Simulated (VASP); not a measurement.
# MoSeS in VASP: single point with LDA

Aim: the single point of MoSeS with LDA.

Program: VASP 6.6.1. These are calculated values, not measurements. Logs are shortened: lines on timing, memory, paths and dates and some standing lists are left out, and cuts for length are marked.

## (1) The cell of the first run

The cell holds a sheet with vacuum, 3 atoms: a = 3.181 Å, b = 3.181 Å, c = 30.200 Å, α = 90.00°, β = 90.00°, γ = 120.00°.

## (2) Single point, LDA

File INCAR:

```
ALGO = Normal
DIPOL = 0.5 0.5 0.284
EDIFF = 1E-6
ENCUT = 400
GGA = CA
GGA_COMPAT = F
IDIPOL = 3
ISIF = 2
ISMEAR = 0
LASPH = T
LCHARG = F
LDIPOL = T
LREAL = F
LWAVE = F
NBANDS = 20
NELM = 120
NELMDL = -8
PREC = Accurate
SIGMA = 0.03
```

File KPOINTS:

```
k-points
0
Gamma
  12 12 1
```

File POSCAR:

```
MoSeS
1.0
    3.1813231382      0.0000000000      0.0000000000
   -1.5906615691      2.7551066554      0.0000000000
    0.0000000000      0.0000000000     30.1999999990
S Mo Se
1 1 1
Direct
    0.6666666667      0.3333333333      0.2318149768
    0.3333333333      0.6666666667      0.2821044613
    0.6666666667      0.3333333333      0.3380673170
```

Potentials or basis: VASP PAW LDA potentials, release 64 (S, Mo_sv, Se).

On the command line:

```sh
$ cat potpaw_LDA.64/S/POTCAR potpaw_LDA.64/Mo_sv/POTCAR potpaw_LDA.64/Se/POTCAR > POTCAR
$ mpirun -np 1 vasp_std > vasp.out
```

OUTCAR:

```text
EDIFF = 1E-6
   ENCUT = 400
   GGA = CA
   ISIF = 2
   ISMEAR = 0
   LASPH = T
   LREAL = F
   NELM = 120
   NELMDL = -8
   PREC = Accurate

 ion  position               nearest neighbor table
   1  0.667  0.333  0.232-   2 2.38   2 2.38   2 2.38
   2  0.333  0.667  0.282-   1 2.38   1 2.38   1 2.38   3 2.50   3 2.50   3 2.50
   3  0.667  0.333  0.338-   2 2.50   2 2.50   2 2.50

  LATTYP: Found a hexagonal cell.
 ALAT       =     3.1813231382
 C/A-ratio  =     9.4929055261

  Lattice vectors:

 A1 = (   3.1813231382,   0.0000000000,   0.0000000000)
 A2 = (  -1.5906615691,   2.7551066554,   0.0000000000)
 A3 = (   0.0000000000,   0.0000000000,  30.1999999990)

Analysis of symmetry for initial positions (statically):
=====================================================================
 Subroutine PRICEL returns:
 Original cell was already a primitive cell.

 Routine SETGRP: Setting up the symmetry group for a
 hexagonal supercell.

 Subroutine GETGRP returns: Found  6 space group operations
 (whereof  6 operations were pure point group operations)
 out of a pool of 24 trial point group operations.

The static configuration has the point symmetry C_3v.

Analysis of symmetry for dynamics (positions and initial velocities):
=====================================================================
 Subroutine PRICEL returns:
 Original cell was already a primitive cell.

 Routine SETGRP: Setting up the symmetry group for a
 hexagonal supercell.

 Subroutine GETGRP returns: Found  6 space group operations
 (whereof  6 operations were pure point group operations)
 out of a pool of 24 trial point group operations.

The dynamic configuration has the point symmetry C_3v.

 Subroutine INISYM returns: Found  6 space group operations
 (whereof  6 operations are pure point group operations),
 and found     1 'primitive' translations

----------------------------------------------------------------------------------------

                                     Primitive cell

  volume of cell :     264.6995

  direct lattice vectors                    reciprocal lattice vectors
     3.181323138  0.000000000  0.000000000     0.314334620  0.181481178  0.000000000
    -1.590661569  2.755106655  0.000000000     0.000000000  0.362962355  0.000000000
     0.000000000  0.000000000 30.199999999     0.000000000  0.000000000  0.033112583

  length of vectors
     3.181323138  3.181323138 30.199999999     0.362962355  0.362962355  0.033112583

  position of ions in fractional coordinates (direct lattice)
     0.666666667  0.333333333  0.231814977
     0.333333333  0.666666667  0.282104461
     0.666666667  0.333333333  0.338067317

  ion indices of the primitive-cell ions
   primitive index   ion index
                 1           1
                 2           2
                 3           3

----------------------------------------------------------------------------------------

 KPOINTS: k-points

Automatic generation of k-mesh.
 Grid dimensions read from file:
 generate k-points for:   12   12    1

 Generating k-lattice:

  Cartesian coordinates                     Fractional coordinates (reciprocal lattice)
     0.026194552  0.015123431  0.000000000     0.083333333 -0.000000000  0.000000000
     0.000000000  0.030246863  0.000000000     0.000000000  0.083333333  0.000000000
     0.000000000  0.000000000  0.033112583     0.000000000  0.000000000  1.000000000

  Length of vectors
     0.030246863  0.030246863  0.033112583

  Shift w.r.t. Gamma in fractional coordinates (k-lattice)
     0.000000000  0.000000000  0.000000000

 Subroutine IBZKPT returns following result:
 ===========================================

 Found     19 irreducible k-points:

 Following reciprocal coordinates:
            Coordinates               Weight
  0.000000  0.000000  0.000000      1.000000
  0.083333  0.000000  0.000000      6.000000
  0.166667  0.000000  0.000000      6.000000
  0.250000  0.000000  0.000000      6.000000
  0.333333  0.000000  0.000000      6.000000
  0.416667  0.000000  0.000000      6.000000
[... 11 lines left out ...]
  0.333333  0.250000  0.000000     12.000000
  0.333333  0.333333  0.000000      2.000000
   k-points           NKPTS =     19   k-points in BZ     NKDIM =     19   number of bands    NBANDS=     20
   number of dos      NEDOS =    301   number of ions     NIONS =      3
   total plane-waves  NPLWV = 115200
   dimension x,y,z NGX =    24 NGY =   24 NGZ =  200
   dimension x,y,z NGXF=    48 NGYF=   48 NGZF=  400
   ions per type =               1   1   1
   NGX,Y,Z   is equivalent  to a cutoff of  12.54, 12.54, 11.01 a.u.
   NGXF,Y,Z  is equivalent  to a cutoff of  25.08, 25.08, 22.02 a.u.
 SYSTEM =  unknown system
   PREC   = accura    normal or accurate (medium, high low for compatibility)
   ISTART =      0    job   : 0-new  1-cont  2-samecut
   ICHARG =      2    charge: 1-file 2-atom 10-const
   ISPIN  =      1    spin polarized calculation?
   LNONCOLLINEAR =      F non collinear calculations
   LSORBIT =      F    spin-orbit coupling
   LASPH  =      T    aspherical Exc in radial PAW
   ENCUT  =  400.0 eV  29.40 Ry    5.42 a.u.   5.19  5.19 49.25*2*pi/ulx,y,z
   NELM   =    120;   NELMIN=  2; NELMDL= -8     # of ELM steps
   EDIFF  = 0.1E-05   stopping-criterion for ELM
   LREAL  =      F    real-space projection
   EDIFFG = 0.1E-04   stopping-criterion for IOM
   NSW    =      0    number of steps for IOM
   IBRION =     -1    ionic relax: 0-MD 1-quasi-New 2-CG
   NFREE  =      0    steps in history (QN), initial steepest desc. (CG)
   ISIF   =      2    stress and relaxation
   ISYM   =      2    0-nonsym 1-usesym 2-fastsym
   POTIM  = 0.5000    time-step for ionic-motion
   TEBEG  =    0.0;   TEEND  =   0.0 temperature during run
   PSTRESS=    0.0 pullay stress
   NELECT =      26.0000    total number of electrons
   NUPDOWN=      -1.0000    fix difference up-down
   EMIN   =  10.00;   EMAX   =-10.00  energy-range for DOS
   EFERMI =   0.00;   METHOD = LEGACY
   ISMEAR =     0;   SIGMA  =   0.03  broadening in eV -4-tet -1-fermi 0-gaus
   EFERMI_NEDOS =   21; number of points for ismear=-14 and -15
   IALGO  =     38    algorithm
   IMIX   =      4    mixing-type and parameters
     AMIX     =   0.40;   BMIX     =  1.00
     AMIX_MAG =   1.60;   BMIX_MAG =  1.00
  volume/ion in A,a.u.               =      88.23       595.43
  Fermi-wavevector in a.u.,A,eV,Ry     =   0.755350  1.427405  7.762853  0.570554
  Thomas-Fermi vector in A             =   1.853224
   LORBIT       =      0    0 simple, 1 ext, 2 COOP (PROOUT), +10 PAW based schemes
   GGA     = CA    functional components
   LHFCALC =     F    Hartree Fock is set to
   AEXX    =    0.0000 exact exchange contribution
   IVDW    =     0    specifies the selected vdW correction
   LEPSILON=     F    determine dielectric tensor
   LRPA    =     F    only Hartree local field effects (RPA)
 non-spin polarized calculation
 Gauss-broadening in eV      SIGMA  =   0.03
  energy-cutoff  :      400.00
  volume of cell :      264.70
 maximum number of plane-waves:      4846
 NGX is ok and might be reduce to    24

 number of electron      26.0000000 magnetization

 dipolmoment           0.000000      0.000000     -0.033806 electrons x Angstroem

 Free energy of the ion-electron system (eV)
  ---------------------------------------------------
  ext. energy  EPLUGINS =         0.00000000
  ---------------------------------------------------
  free energy    TOTEN  =       -23.41220975 eV

  energy without entropy =      -23.41220975  energy(sigma->0) =      -23.41220975

 E-fermi :  -3.1105     XC(G=0):  -2.6928

 val. band max:       -3.2666371374   @ k =   0.3333   0.3333   0.0000
 cond. band min:      -1.5072744216   @ k =   0.3333   0.3333   0.0000
 fundamental gap:      1.7593627158
 Fermi energy:        -3.1104530312

 k-point     1 :       0.0000    0.0000    0.0000
  band No.  band energies     occupation
      1     -63.6281      2.00000
      2     -38.0305      2.00000
      3     -37.7573      2.00000
      4     -37.7573      2.00000
      5     -17.6993      2.00000
      6     -16.2651      2.00000
[... 12 lines left out ...]
     19       2.4555      0.00000
     20       2.5378      0.00000

 k-point     2 :       0.0833    0.0000    0.0000
  band No.  band energies     occupation
      1     -63.6254      2.00000
      2     -38.0251      2.00000
      3     -37.7839      2.00000
      4     -37.7633      2.00000
      5     -17.5923      2.00000
      6     -16.2127      2.00000
[... 12 lines left out ...]
     19       2.6170      0.00000
     20       2.6883      0.00000

 k-point     3 :       0.1667    0.0000    0.0000
  band No.  band energies     occupation
      1     -63.6182      2.00000
      2     -38.0102      2.00000
      3     -37.8561      2.00000
      4     -37.7797      2.00000
      5     -17.2862      2.00000
      6     -16.0634      2.00000
[... 12 lines left out ...]
     19       3.0334      0.00000
     20       3.0882      0.00000

 k-point     4 :       0.2500    0.0000    0.0000
  band No.  band energies     occupation
      1     -63.6083      2.00000
      2     -37.9900      2.00000
      3     -37.9536      2.00000
      4     -37.8021      2.00000
      5     -16.8277      2.00000
      6     -15.8423      2.00000
[... 314 lines left out ...]
 k-point    18 :       0.3333    0.2500    0.0000
  band No.  band energies     occupation
      1     -63.5848      2.00000
      2     -38.0777      2.00000
      3     -37.9587      2.00000
      4     -37.9417      2.00000
      5     -15.4875      2.00000
      6     -15.1489      2.00000
[... 12 lines left out ...]
     19       4.7389      0.00000
     20       5.7811      0.00000

 k-point    19 :       0.3333    0.3333    0.0000
  band No.  band energies     occupation
      1     -63.5835      2.00000
      2     -38.0489      2.00000
      3     -38.0033      2.00000
      4     -37.9389      2.00000
      5     -15.4047      2.00000
      6     -15.0924      2.00000
[... 12 lines left out ...]
     19       3.9297      0.00000
     20       6.1262      0.00000

------------------------ aborting loop because EDIFF is reached ----------------------------------------

 vacuum level on the upper side and lower side of the slab       (xc-potential included)        -0.349         0.335

  FORCE on cell =-STRESS in cart. coord.  units (eV):
  Direction    XX          YY          ZZ          XY          YZ          ZX
  --------------------------------------------------------------------------------------
  -------------------------------------------------------------------------------------
  Total        0.0443881      0.0443881      0.0721019     -0.0000000      0.0000000     -0.0000000
  in kB        0.2686730      0.2686730      0.4364196     -0.0000000      0.0000000     -0.0000000
  external PRESSURE =       0.3245885 kB  Pullay stress =       0.0000000 kB

 VOLUME and BASIS-vectors are now :
 -----------------------------------------------------------------------------
  energy-cutoff  :      400.00
  volume of cell :      264.70
      direct lattice vectors                 reciprocal lattice vectors
     3.181323138  0.000000000  0.000000000     0.314334620  0.181481178  0.000000000
    -1.590661569  2.755106655  0.000000000     0.000000000  0.362962355  0.000000000
     0.000000000  0.000000000 30.199999999     0.000000000  0.000000000  0.033112583

 POSITION                                       TOTAL-FORCE (eV/Angst)
 -----------------------------------------------------------------------------------
      1.59066      0.91837      7.00081         0.000000      0.000000     -0.020549
     -0.00000      1.83674      8.51955        -0.000000      0.000000     -0.060246
      1.59066      0.91837     10.20963         0.000000      0.000000      0.080794
 -----------------------------------------------------------------------------------
    total drift:                               -0.000000     -0.000000      0.000831

  FREE ENERGIE OF THE ION-ELECTRON SYSTEM (eV)
  ---------------------------------------------------
  free  energy   TOTEN  =       -23.4122097510 eV

  energy  without entropy=      -23.4122097510  energy(sigma->0) =      -23.41220975

 vacuum level on the upper side and lower side of the slab         2.267         2.965
```

It took 2.6 min on 1 thread of Intel Xeon 8481C, shared host; peak memory 0.29 GiB.

What came out:

```
Free energy            : -23.4122 eV
Largest force          : 0.081 eV/Å
Band gap on the k mesh : 1.76 eV
```

Forces in eV/Å, atoms in the order of the input:
```
S    0.000  0.000 -0.021
Mo   0.000  0.000 -0.060
Se   0.000  0.000  0.081
```

Levels at points of the mesh, in eV from the valence-band top:
| k point | band 9 | band 10 | band 11 | band 12 | band 13 | band 14 | band 15 | band 16 | band 17 | band 18 |
| --- | --- | --- | --- | --- | --- | --- | --- | --- | --- | --- |
| (0.00, 0.00, 0.00) | -2.48 | -2.02 | -1.15 | -1.15 | -0.10 | 3.03 | 3.03 | 3.41 | 3.41 | 4.97 |
| (0.50, 0.00, 0.00) | -4.01 | -3.03 | -1.92 | -0.62 | -0.61 | 2.31 | 2.71 | 3.84 | 4.46 | 5.93 |
